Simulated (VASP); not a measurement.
Wanted: the native input for a VASP 6.6.1 run.

```
Task                   : single point
Functional             : r2SCAN
Potentials or basis    : VASP PAW PBE potentials, release 64 (Te)
Cutoff                 : 550 eV
k mesh                 : 9 × 9 × 9
Occupations            : fermi-dirac, width 0.05 eV
Spin                   : no spin polarisation
Dipole correction      : no
Further INCAR settings : ALGO = Normal; EDIFF = 1e-06; NBANDS = 9
```

Crystal: Te.

```
Te
1.0
     2.25883    1.30414    1.65643
    -2.25883    1.30414    1.65643
     0.00000   -2.60827    1.65643
Te
1
Cartesian
  0.0000 0.0000 2.4847
```

These files were run (other wordings do the same):

POSCAR

```
Te
1.0
    2.2588318621      1.3041371837      1.6564347588
   -2.2588318621      1.3041371837      1.6564347588
    0.0000000000     -2.6082743673      1.6564347588
Te
1
Direct
    0.5000000000      0.5000000000      0.5000000000
```

INCAR.step1

```
SYSTEM = Te
PREC = Accurate ; ENCUT = 550
ISMEAR = -1 ; SIGMA = 0.05
LREAL = .FALSE. ; LASPH = .TRUE.
NELM = 120 ; NBANDS = 9
GGA = PE ; ALGO = Normal
EDIFF = 1E-5 ; LWAVE = .TRUE.
LCHARG = .FALSE. ; GGA_COMPAT = .FALSE.
```

INCAR.step2

```
SYSTEM = Te
PREC = Accurate ; ENCUT = 550
EDIFF = 1E-6 ; ISMEAR = -1
SIGMA = 0.05 ; LREAL = .FALSE.
LASPH = .TRUE. ; NELM = 120
ALGO = Normal ; ISIF = 2
LWAVE = .FALSE. ; LCHARG = .FALSE.
METAGGA = R2SCAN ; LMIXTAU = .TRUE.
NBANDS = 9 ; ISTART = 1
GGA_COMPAT = .FALSE.
```

KPOINTS

```
Automatic mesh
0
G
  9 9 9
  0 0 0
```

Potentials or basis: VASP PAW PBE potentials, release 64 (Te).

Run with:

```console
$ cat potpaw_PBE.64/Te/POTCAR > POTCAR
$ cp INCAR.step1 INCAR
$ mpirun -np 1 vasp_std > vasp.out
$ cp INCAR.step2 INCAR
$ mpirun -np 1 vasp_std > vasp.out
```

Results of the run:

| Item | Value |
| --- | --- |
| Pressure | 6.5 GPa |
| Band gap on the k mesh | zero (bands 3 and 4 overlap by 5.67 eV) |

Caveat: the cell stands under pressure; the PAW data sets were made with another functional, which shifts forces and pressure a little; spin-orbit coupling is left out, which moves the levels of the heavy elements.

It took 84 s on 1 thread of Intel Xeon 8259CL, on a shared host, peak memory 0.16 GiB.
